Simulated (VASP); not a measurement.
Set up this calculation in VASP 6.6.1, as the native input.

- Task: molecular dynamics
- Functional: PBE
- Dispersion: D3(BJ)
- Potentials or basis: VASP PAW PBE potentials, release 64 (O, H, F)
- Cutoff: 440 eV
- k mesh: 1 × 1 × 1
- Occupations: fermi-dirac, width 0.05 eV
- Spin: no spin polarisation
- Dipole correction: no
- Further INCAR settings: PREC = Normal; ALGO = Normal; EDIFF = 1e-05; ISYM = 0; MAXMIX = 40; IBRION = 0; POTIM = 0.75; NSW = 40

The structure of H13O6F lies in POSCAR:

```
H13O6F
1.0
    6.5280840000      0.0000000000      0.0000000000
    0.0000000000      6.5280840000      0.0000000000
    0.0000000000      0.0000000000      6.5280840000
O H F
6 13 1
Direct
    0.3707192000     -0.0072859300      0.5894227900
    0.7287717600      0.4636765900      0.6086914300
    0.5317880300      0.1263478100      0.2421406600
    0.3087443100      0.4521314400      0.1377735900
    1.0418349500      0.1703497600      0.7771016500
    0.3118648200      0.5779200100      0.7379105300
    0.2521240900      0.0784653800      0.6378013200
    0.4201391100      0.0411983000      0.4494427300
    0.7955436600      0.5962592600      0.5921908700
    0.7380597200      0.3981536400      0.4726995300
    0.4465678100      0.2430096400      0.1886484300
    0.5713835500      0.0487168800      0.1202719200
    0.3753958100      0.5686112500      0.2041293400
    0.2986261700      0.4948820300     -0.0091003400
    0.9699350500      0.2991904600      0.7437710500
    0.9271041600      0.0766857400      0.8042099700
    0.3087604300      0.7209085600      0.6930432900
    0.4485697200      0.5316504500      0.6958725500
    0.5320159500     -0.0148546600      0.7270501400
    0.6512722200     -0.0397480100      0.8304969300
```

One way to write it, as run:

INCAR

```
SYSTEM = H13O6F
PREC = Normal
ENCUT = 440
EDIFF = 1E-5
ISMEAR = -1
SIGMA = 0.05
LREAL = .FALSE.
LASPH = .TRUE.
NELM = 120
ALGO = Normal
ISIF = 2
LWAVE = .FALSE.
LCHARG = .FALSE.
GGA = PE
IVDW = 12
IBRION = 0
NSW = 40
POTIM = 0.75
TEBEG = 500.0
TEEND = 500.0
ISYM = 0
NELMIN = 4
RANDOM_SEED = 485201 0 0
MDALGO = 3
LANGEVIN_GAMMA = 20 20 20
GGA_COMPAT = .FALSE.
MAXMIX = 40
```

KPOINTS

```
regular mesh
0
G
  1 1 1
  0 0 0
```

Potentials or basis: VASP PAW PBE potentials, release 64 (O, H, F).

The run is started by

```console
$ cat potpaw_PBE.64/O/POTCAR potpaw_PBE.64/H/POTCAR potpaw_PBE.64/F/POTCAR > POTCAR
$ mpirun -np 1 vasp_gam > vasp.out
```

Results of the run:

The dispersion energy per atom is -0.024 eV.

Caveat: the k points lie up to 0.96 Å⁻¹ apart, too coarse for converged energies, forces and pressures.

It took 5 min on 1 thread of Intel(R) Xeon(R) Processor (Emerald Rapids), with other jobs on the host, peak memory 0.24 GiB.
